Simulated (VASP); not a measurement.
# Si2Mo (I4/mmm) in VASP: further runs

The runs below take Si2Mo through single point, with PBE, revPBE, RPBE.

Everything below comes from runs of VASP 6.6.1. Logs are shortened: lines on timing, memory, paths and dates and some standing lists are left out, and cuts for length are marked.

### 1 The cell of the first run

Symmetry: I4/mmm, No. 139, tetragonal system. Conventional cell: a = 3.217 Å, b = 3.217 Å, c = 7.873 Å, α = 90.00°, β = 90.00°, γ = 90.00°. Within 3.5 Å of Mo (site symmetry 4/mmm) lie 10 Si at 2.62 to 2.64 Å and 4 Mo at 3.22 Å. Si (site symmetry 4mm) has 9 Si at 2.60 to 3.22 Å and 5 Mo at 2.62 to 2.64 Å within 3.4 Å.

### 2 Single point, PBE

Contents of INCAR:

```
SYSTEM = Si2Mo
PREC = Accurate
ENCUT = 520
EDIFF = 1E-7
ISMEAR = -1
SIGMA = 0.05
LREAL = .False.
LASPH = .True.
NELM = 80
ALGO = Normal
ISIF = 2
LWAVE = .False.
LCHARG = .False.
GGA = PE
NBANDS = 18
```

Contents of KPOINTS:

```
Automatic mesh
0
Gamma
  12 12 12
  0 0 0
```

Contents of POSCAR:

```
Si2Mo
1.0
   -1.6083795743      1.6083795743      3.9367427943
    1.6083795743     -1.6083795743      3.9367427943
    1.6083795743      1.6083795743     -3.9367427943
Mo Si
1 2
Direct
    0.0000000000      0.0000000000      0.0000000000
    0.6649058067      0.6649058067      0.0000000000
    0.3350941933      0.3350941933      0.0000000000
```

Potentials or basis: VASP PAW PBE potentials, release 64 (Mo_sv, Si).

Command:

```bash
$ cat potpaw_PBE.64/Mo_sv/POTCAR potpaw_PBE.64/Si/POTCAR > POTCAR
$ mpirun -np 1 vasp_std > vasp.out
```

OUTCAR:

```text
SYSTEM = Si2Mo
   PREC = Accurate
   ENCUT = 520
   EDIFF = 1E-7
   ISMEAR = -1
   LREAL = .False.
   LASPH = .True.
   NELM = 80
   ISIF = 2
   GGA = PE

 ion  position               nearest neighbor table
   1  0.000  0.000  0.000-   2 2.62   3 2.62   2 2.62   3 2.62   2 2.62   3 2.62   3 2.62   2 2.62
                             2 2.64   3 2.64
   2  0.665  0.665  0.000-   3 2.60   1 2.62   1 2.62   1 2.62   1 2.62   1 2.64   3 2.64   3 2.64
                             3 2.64   3 2.64
   3  0.335  0.335  0.000-   2 2.60   1 2.62   1 2.62   1 2.62   1 2.62   1 2.64   2 2.64   2 2.64
                             2 2.64   2 2.64

  LATTYP: Found a body centered tetragonal cell.
 ALAT       =     3.2167591486
 C/A-ratio  =     2.4476453551

  Lattice vectors:

 A1 = (  -1.6083795743,   1.6083795743,   3.9367427943)
 A2 = (   1.6083795743,  -1.6083795743,   3.9367427943)
 A3 = (   1.6083795743,   1.6083795743,  -3.9367427943)

Analysis of symmetry for initial positions (statically):
=====================================================================
 Subroutine PRICEL returns:
 Original cell was already a primitive cell.

 Routine SETGRP: Setting up the symmetry group for a
 body centered tetragonal supercell.

 Subroutine GETGRP returns: Found 16 space group operations
 (whereof 16 operations were pure point group operations)
 out of a pool of 16 trial point group operations.

The static configuration has the point symmetry D_4h.

Analysis of symmetry for dynamics (positions and initial velocities):
=====================================================================
 Subroutine PRICEL returns:
 Original cell was already a primitive cell.

 Routine SETGRP: Setting up the symmetry group for a
 body centered tetragonal supercell.

 Subroutine GETGRP returns: Found 16 space group operations
 (whereof 16 operations were pure point group operations)
 out of a pool of 16 trial point group operations.

The dynamic configuration has the point symmetry D_4h.

 Subroutine INISYM returns: Found 16 space group operations
 (whereof 16 operations are pure point group operations),
 and found     1 'primitive' translations

----------------------------------------------------------------------------------------

                                     Primitive cell

  volume of cell :      40.7356

  direct lattice vectors                    reciprocal lattice vectors
    -1.608379574  1.608379574  3.936742794     0.000000000  0.310871891  0.127008552
[... 82 lines left out ...]
   ISPIN  =      1    spin polarized calculation?
   LNONCOLLINEAR =      F non collinear calculations
   LSORBIT =      F    spin-orbit coupling
   LASPH  =      T    aspherical Exc in radial PAW
   ENCUT  =  520.0 eV  38.22 Ry    6.18 a.u.   8.45  8.45  8.45*2*pi/ulx,y,z
   NELM   =     80;   NELMIN=  2; NELMDL= -5     # of ELM steps
   EDIFF  = 0.1E-06   stopping-criterion for ELM
   LREAL  =      F    real-space projection
   EDIFFG = 0.1E-05   stopping-criterion for IOM
   NSW    =      0    number of steps for IOM
   IBRION =     -1    ionic relax: 0-MD 1-quasi-New 2-CG
   NFREE  =      0    steps in history (QN), initial steepest desc. (CG)
   ISIF   =      2    stress and relaxation
   ISYM   =      2    0-nonsym 1-usesym 2-fastsym
   POTIM  = 0.5000    time-step for ionic-motion
   TEBEG  =    0.0;   TEEND  =   0.0 temperature during run
   PSTRESS=    0.0 pullay stress
   NELECT =      22.0000    total number of electrons
   NUPDOWN=      -1.0000    fix difference up-down
   EMIN   =  10.00;   EMAX   =-10.00  energy-range for DOS
   EFERMI =   0.00;   METHOD = LEGACY
   ISMEAR =    -1;   SIGMA  =   0.05  broadening in eV -4-tet -1-fermi 0-gaus
   EFERMI_NEDOS =   21; number of points for ismear=-14 and -15
   IALGO  =     38    algorithm
   IMIX   =      4    mixing-type and parameters
     AMIX     =   0.40;   BMIX     =  1.00
     AMIX_MAG =   1.60;   BMIX_MAG =  1.00
  volume/ion in A,a.u.               =      13.58        91.63
  Fermi-wavevector in a.u.,A,eV,Ry     =   1.333187  2.519358 24.182820  1.777387
  Thomas-Fermi vector in A             =   2.462064
   LORBIT       =      0    0 simple, 1 ext, 2 COOP (PROOUT), +10 PAW based schemes
   GGA     = PE    functional components
   LHFCALC =     F    Hartree Fock is set to
   AEXX    =    0.0000 exact exchange contribution
   IVDW    =     0    specifies the selected vdW correction
   LEPSILON=     F    determine dielectric tensor
   LRPA    =     F    only Hartree local field effects (RPA)
 non-spin polarized calculation
  energy-cutoff  :      520.00
  volume of cell :       40.74
 maximum number of plane-waves:      1134
 NGX is ok and might be reduce to    36

 number of electron      22.0000000 magnetization

 Free energy of the ion-electron system (eV)
  ---------------------------------------------------
  ext. energy  EPLUGINS =         0.00000000
  ---------------------------------------------------
  free energy    TOTEN  =       -23.26207961 eV

  energy without entropy =      -23.25955072  energy(sigma->0) =      -23.26081517

 E-fermi :  12.0603     XC(G=0): -12.3691

 val. band max:       12.0325827184   @ k =  -0.4167   0.5000   0.3333
 cond. band min:      12.0619534268   @ k =   0.0833   0.0000  -0.0000
 fundamental gap:      0.0293707084
 Fermi energy:        12.0603302341

 k-point     1 :       0.0000    0.0000    0.0000
  band No.  band energies     occupation
      1     -48.6626      2.00000
      2     -22.8041      2.00000
      3     -22.7370      2.00000
      4     -22.7370      2.00000
      5      -1.2495      2.00000
      6       5.7650      2.00000
[... 481 lines left out ...]
      5       1.6514      2.00000
      6       4.1739      2.00000
[... 10 lines left out ...]
     17      19.3190      0.00000
     18      20.1870      0.00000

 [... further k-points ...]
[... 5 lines left out ...]
  --------------------------------------------------------------------------------------
  -------------------------------------------------------------------------------------
  Total        0.0431437      0.0431437      0.0371788      0.0000000     -0.0000000      0.0000000
  in kB        1.6968907      1.6968907      1.4622858      0.0000000     -0.0000000      0.0000000
  external PRESSURE =       1.6186891 kB  Pullay stress =       0.0000000 kB

 VOLUME and BASIS-vectors are now :
 -----------------------------------------------------------------------------
  energy-cutoff  :      520.00
  volume of cell :       40.74
      direct lattice vectors                 reciprocal lattice vectors
    -1.608379574  1.608379574  3.936742794     0.000000000  0.310871891  0.127008552
     1.608379574 -1.608379574  3.936742794     0.310871891  0.000000000  0.127008552
     1.608379574  1.608379574 -3.936742794     0.310871891  0.310871891  0.000000000

 POSITION                                       TOTAL-FORCE (eV/Angst)
 -----------------------------------------------------------------------------------
      0.00000      0.00000      0.00000         0.000000      0.000000      0.000000
      0.00000      0.00000      5.23513        -0.000000     -0.000000      0.004522
      0.00000      0.00000      2.63836         0.000000      0.000000     -0.004522
 -----------------------------------------------------------------------------------
    total drift:                               -0.000000     -0.000000      0.000000

  FREE ENERGIE OF THE ION-ELECTRON SYSTEM (eV)
  ---------------------------------------------------
  free  energy   TOTEN  =       -23.2620796117 eV

  energy  without entropy=      -23.2595507190  energy(sigma->0) =      -23.26081517
```

OSZICAR:

```text
N       E                     dE             d eps       ncg     rms          rms(c)
DAV:   1     0.120533851006E+03    0.12053E+03   -0.11339E+04  5884   0.116E+03
DAV:   2    -0.210543614663E+02   -0.14159E+03   -0.13879E+03  7122   0.297E+02
DAV:   3    -0.241603791259E+02   -0.31060E+01   -0.30726E+01  7214   0.390E+01
DAV:   4    -0.241783996807E+02   -0.18021E-01   -0.18005E-01  7024   0.323E+00
DAV:   5    -0.241785175272E+02   -0.11785E-03   -0.11784E-03  6780   0.276E-01    0.209E+01
DAV:   6    -0.234305089975E+02    0.74801E+00   -0.59843E+00  6158   0.157E+01    0.451E+00
DAV:   7    -0.232978863904E+02    0.13262E+00   -0.93676E-01  6124   0.576E+00    0.435E+00
DAV:   8    -0.232628729033E+02    0.35013E-01   -0.10270E-01  6384   0.236E+00    0.458E-01
DAV:   9    -0.232621389643E+02    0.73394E-03   -0.20781E-03  7002   0.364E-01    0.255E-01
DAV:  10    -0.232620973425E+02    0.41622E-04   -0.55688E-04  6572   0.198E-01    0.543E-02
DAV:  11    -0.232620838263E+02    0.13516E-04   -0.19412E-04  6462   0.103E-01    0.439E-02
DAV:  12    -0.232620803760E+02    0.34502E-05   -0.28595E-05  6228   0.375E-02    0.850E-03
DAV:  13    -0.232620798402E+02    0.53582E-06   -0.12166E-06  6434   0.923E-03    0.255E-03
DAV:  14    -0.232620796434E+02    0.19677E-06   -0.51967E-08  3448   0.151E-03    0.621E-04
DAV:  15    -0.232620796117E+02    0.31730E-07   -0.54632E-09  3186   0.500E-04
   1 F= -.23262080E+02 E0= -.23260815E+02  d E =-.252889E-02
```

Wall time 1.7 min (1 thread of Intel Xeon Platinum 8488C (Sapphire Rapids), shared host); peak memory 0.27 GiB.

Results:

- Free energy: -23.2621 eV
- Pressure: 0.2 GPa
- Largest force: 0.005 eV/Å
- Band gap on the k mesh: zero (bands 11 and 12 overlap by 0.94 eV)

Forces in eV/Å, atoms in the order of the input:
```
Mo   0.000  0.000  0.000
Si   0.000  0.000  0.005
Si   0.000  0.000 -0.005
```

Levels at points of the mesh, in eV from the Fermi level:
| k point | band 7 | band 8 | band 9 | band 10 | band 11 | band 12 | band 13 | band 14 | band 15 | band 16 |
| --- | --- | --- | --- | --- | --- | --- | --- | --- | --- | --- |
| (0.00, 0.00, 0.00) | -3.41 | -2.98 | -2.57 | -2.57 | 0.37 | 3.08 | 3.26 | 3.48 | 3.48 | 4.04 |
| (0.50, 0.00, 0.00) | -4.88 | -4.44 | -2.53 | -2.51 | -0.48 | 2.23 | 3.09 | 3.98 | 4.18 | 5.48 |
| (0.50, 0.50, 0.00) | -5.57 | -5.19 | -4.38 | -2.98 | -1.20 | 2.27 | 2.68 | 3.11 | 3.32 | 4.77 |
| (0.50, 0.50, 0.50) | -3.44 | -2.14 | -0.55 | -0.55 | -0.47 | -0.47 | 0.50 | 4.70 | 5.00 | 6.04 |

### 3 Single point, revPBE

This run uses another cell than the first one, of 13.71 Å³/atom.

Contents of INCAR:

```
SYSTEM = Si2Mo
PREC = Accurate ; ENCUT = 520
EDIFF = 1E-6 ; ISMEAR = -1
SIGMA = 0.05 ; LREAL = .FALSE.
LASPH = .TRUE. ; NELM = 60
ALGO = Normal ; ISIF = 2
LWAVE = .FALSE. ; LCHARG = .FALSE.
GGA = RE ; NBANDS = 18
```

Contents of KPOINTS:

```
Automatic mesh
0
G
  12 12 12
  0 0 0
```

Contents of POSCAR:

```
Si2Mo
1.0
   -1.6134901803      1.6134901803      3.9484211560
    1.6134901803     -1.6134901803      3.9484211560
    1.6134901803      1.6134901803     -3.9484211560
Mo Si
1 2
Direct
    0.0000000000      0.0000000000      0.0000000000
    0.6649218048      0.6649218048      0.0000000000
    0.3350781952      0.3350781952      0.0000000000
```

Potentials or basis: VASP PAW PBE potentials, release 64 (Mo_sv, Si).

Command:

```bash
$ cat potpaw_PBE.64/Mo_sv/POTCAR potpaw_PBE.64/Si/POTCAR > POTCAR
$ mpirun -np 1 vasp_std > vasp.out
```

Wall time 95 s (1 thread of Intel Xeon Platinum 8488C (Sapphire Rapids), shared host); peak memory 0.27 GiB.

The run converged. Its results:

```
Free energy            : -22.3357 eV
Pressure               : -0.1 GPa
Largest force          : 0.005 eV/Å
Band gap on the k mesh : zero (bands 11 and 12 overlap by 0.93 eV)
```

Forces in eV/Å, atoms in the order of the input:
```
Mo   0.000  0.000  0.000
Si   0.000  0.000  0.005
Si   0.000  0.000 -0.005
```

Stress tensor (GPa, compression positive):
```
-0.05  0.00  0.00
 0.00 -0.05  0.00
 0.00  0.00 -0.16
```

Levels at points of the mesh, in eV from the Fermi level:
| k point | band 7 | band 8 | band 9 | band 10 | band 11 | band 12 | band 13 | band 14 | band 15 | band 16 |
| --- | --- | --- | --- | --- | --- | --- | --- | --- | --- | --- |
| (0.00, 0.00, 0.00) | -3.40 | -2.93 | -2.55 | -2.55 | 0.36 | 3.05 | 3.25 | 3.46 | 3.46 | 4.00 |
| (0.50, 0.00, 0.00) | -4.84 | -4.42 | -2.51 | -2.48 | -0.47 | 2.20 | 3.07 | 3.93 | 4.17 | 5.45 |
| (0.50, 0.50, 0.00) | -5.54 | -5.17 | -4.34 | -2.95 | -1.21 | 2.25 | 2.65 | 3.09 | 3.28 | 4.74 |
| (0.50, 0.50, 0.50) | -3.39 | -2.12 | -0.55 | -0.55 | -0.47 | -0.47 | 0.49 | 4.69 | 4.96 | 6.00 |

Caveat: the PAW data sets were made with another functional, which shifts forces and pressure a little.

### 4 Single point, RPBE

This run uses another cell than the first one, of 13.75 Å³/atom.

Contents of INCAR:

```
SYSTEM = Si2Mo
  PREC = Accurate
  ENCUT = 520
  EDIFF = 1E-7
  ISMEAR = -1
  SIGMA = 0.05
  LREAL = .False.
  LASPH = .True.
  NELM = 80
  ALGO = Normal
  ISIF = 2
  LWAVE = .False.
  LCHARG = .False.
  GGA = RP
  NBANDS = 18
```

Contents of KPOINTS:

```
Automatic mesh
0
Gamma
  12 12 12
  0 0 0
```

Contents of POSCAR:

```
Si2Mo
1.0
   -1.6153529485      1.6153529485      3.9525826299
    1.6153529485     -1.6153529485      3.9525826299
    1.6153529485      1.6153529485     -3.9525826299
Mo Si
1 2
Direct
    0.0000000000      0.0000000000      0.0000000000
    0.6649314386      0.6649314386      0.0000000000
    0.3350685614      0.3350685614      0.0000000000
```

Potentials or basis: VASP PAW PBE potentials, release 64 (Mo_sv, Si).

Command:

```bash
$ cat potpaw_PBE.64/Mo_sv/POTCAR potpaw_PBE.64/Si/POTCAR > POTCAR
$ mpirun -np 1 vasp_std > vasp.out
```

OUTCAR:

```text
SYSTEM = Si2Mo
   PREC = Accurate
   ENCUT = 520
   EDIFF = 1E-7
   ISMEAR = -1
   LREAL = .False.
   LASPH = .True.
   NELM = 80
   ISIF = 2
   GGA = RP

 ion  position               nearest neighbor table
   1  0.000  0.000  0.000-   2 2.63   2 2.63   2 2.63   3 2.63   2 2.63   3 2.63   3 2.63   3 2.63
                             2 2.65   3 2.65
   2  0.665  0.665  0.000-   3 2.61   1 2.63   1 2.63   1 2.63   1 2.63   1 2.65   3 2.65   3 2.65
                             3 2.65   3 2.65
   3  0.335  0.335  0.000-   2 2.61   1 2.63   1 2.63   1 2.63   1 2.63   1 2.65   2 2.65   2 2.65
                             2 2.65   2 2.65

[... 695 lines left out ...]
     18      19.9965      0.00000

 [... further k-points ...]
[... 5 lines left out ...]
  --------------------------------------------------------------------------------------
  -------------------------------------------------------------------------------------
  Total       -0.0350904     -0.0350904     -0.0653140      0.0000000      0.0000000      0.0000000
  in kB       -1.3627706     -1.3627706     -2.5365369      0.0000000      0.0000000      0.0000000
  external PRESSURE =      -1.7540260 kB  Pullay stress =       0.0000000 kB

 VOLUME and BASIS-vectors are now :
 -----------------------------------------------------------------------------
  energy-cutoff  :      520.00
  volume of cell :       41.25
      direct lattice vectors                 reciprocal lattice vectors
    -1.615352948  1.615352948  3.952582630     0.000000000  0.309529877  0.126499569
     1.615352948 -1.615352948  3.952582630     0.309529877  0.000000000  0.126499569
     1.615352948  1.615352948 -3.952582630     0.309529877  0.309529877  0.000000000

 POSITION                                       TOTAL-FORCE (eV/Angst)
 -----------------------------------------------------------------------------------
      0.00000      0.00000      0.00000         0.000000      0.000000      0.000000
      0.00000      0.00000      5.25639        -0.000000     -0.000000      0.005448
      0.00000      0.00000      2.64877         0.000000      0.000000     -0.005448
 -----------------------------------------------------------------------------------
    total drift:                                0.000000     -0.000000      0.000000

  FREE ENERGIE OF THE ION-ELECTRON SYSTEM (eV)
  ---------------------------------------------------
  free  energy   TOTEN  =       -22.0817834334 eV

  energy  without entropy=      -22.0792060287  energy(sigma->0) =      -22.08049473
```

OSZICAR:

```text
N       E                     dE             d eps       ncg     rms          rms(c)
DAV:   1     0.123328800281E+03    0.12333E+03   -0.11264E+04  5868   0.116E+03
DAV:   2    -0.197473431012E+02   -0.14308E+03   -0.14021E+03  7052   0.298E+02
DAV:   3    -0.229467813780E+02   -0.31994E+01   -0.31710E+01  7196   0.396E+01
DAV:   4    -0.229659157835E+02   -0.19134E-01   -0.19122E-01  6900   0.333E+00
DAV:   5    -0.229660475520E+02   -0.13177E-03   -0.13176E-03  6936   0.291E-01    0.202E+01
DAV:   6    -0.222491745287E+02    0.71687E+00   -0.58948E+00  6164   0.156E+01    0.473E+00
DAV:   7    -0.221167771928E+02    0.13240E+00   -0.94640E-01  6118   0.571E+00    0.431E+00
DAV:   8    -0.220823859084E+02    0.34391E-01   -0.10704E-01  6308   0.245E+00    0.451E-01
DAV:   9    -0.220818093286E+02    0.57658E-03   -0.21030E-03  7026   0.380E-01    0.281E-01
DAV:  10    -0.220818064840E+02    0.28446E-05   -0.61502E-04  6530   0.210E-01    0.593E-02
DAV:  11    -0.220817872902E+02    0.19194E-04   -0.21942E-04  6442   0.110E-01    0.447E-02
DAV:  12    -0.220817845308E+02    0.27593E-05   -0.29712E-05  6244   0.380E-02    0.926E-03
DAV:  13    -0.220817837256E+02    0.80521E-06   -0.17874E-06  6380   0.110E-02    0.249E-03
DAV:  14    -0.220817834755E+02    0.25014E-06   -0.87571E-08  3484   0.203E-03    0.662E-04
DAV:  15    -0.220817834334E+02    0.42070E-07   -0.82785E-09  3184   0.618E-04
   1 F= -.22081783E+02 E0= -.22080495E+02  d E =-.257740E-02
```

stdout:

```text
POSCAR found type information on POSCAR MoSi
 POSCAR found :  2 types and       3 ions
 scaLAPACK will be used
 -----------------------------------------------------------------------------
|                                                                             |
|                                                                             |
|     You enforced a specific xc type in the INCAR file but a different       |
|     I HOPE YOU KNOW WHAT YOU ARE DOING!                                     |
|                                                                             |
 -----------------------------------------------------------------------------

 LDA part: xc-table for (Slater+PW92), standard interpolation
 POSCAR, INCAR and KPOINTS ok, starting setup
 FFT: planning ... GRIDC
 FFT: planning ... GRID_SOFT
 FFT: planning ... GRID
 WAVECAR not read
 entering main loop
```

Run time: 1.8 min. Hardware: 1 thread of Intel Xeon Platinum 8488C (Sapphire Rapids), shared host; peak memory 0.27 GiB.

Results:

| Item | Value |
| --- | --- |
| Free energy | -22.0818 eV |
| Pressure | -0.2 GPa |
| Largest force | 0.005 eV/Å |
| Band gap on the k mesh | zero (bands 11 and 12 overlap by 0.93 eV) |

Forces on the atoms (eV/Å):
```
Mo   0.000  0.000  0.000
Si   0.000  0.000  0.005
Si   0.000  0.000 -0.005
```

Caveat: the PAW data sets were made with another functional, which shifts forces and pressure a little.

### 5 Overview

```csv
level,cell,gap on the mesh (eV),pressure (GPa),largest force (eV/Å)
PBE,"a = 4.547 Å, angles 138.6, 138.6, 60.0°, 3 atoms",none,0.2,-
revPBE,"a = 4.560 Å, angles 138.6, 138.6, 60.0°, 3 atoms",none,-0.1,0.01
RPBE,"a = 4.565 Å, angles 138.6, 138.6, 60.1°, 3 atoms",none,-0.2,0.01
```

Alike in all rows: task single point; potentials or basis VASP PAW PBE potentials, release 64 (Mo_sv, Si); no spin polarisation; k mesh 12 × 12 × 12; cutoff (eV) 520; smearing fermi-dirac 0.05 eV.

Caveats: the PAW data sets were made with another functional, which shifts forces and pressure a little (at least some runs).

Absolute energies hang on the potentials; compare differences alone.

The gap in the log of VASP goes by the Fermi energy; the results here count the filled bands.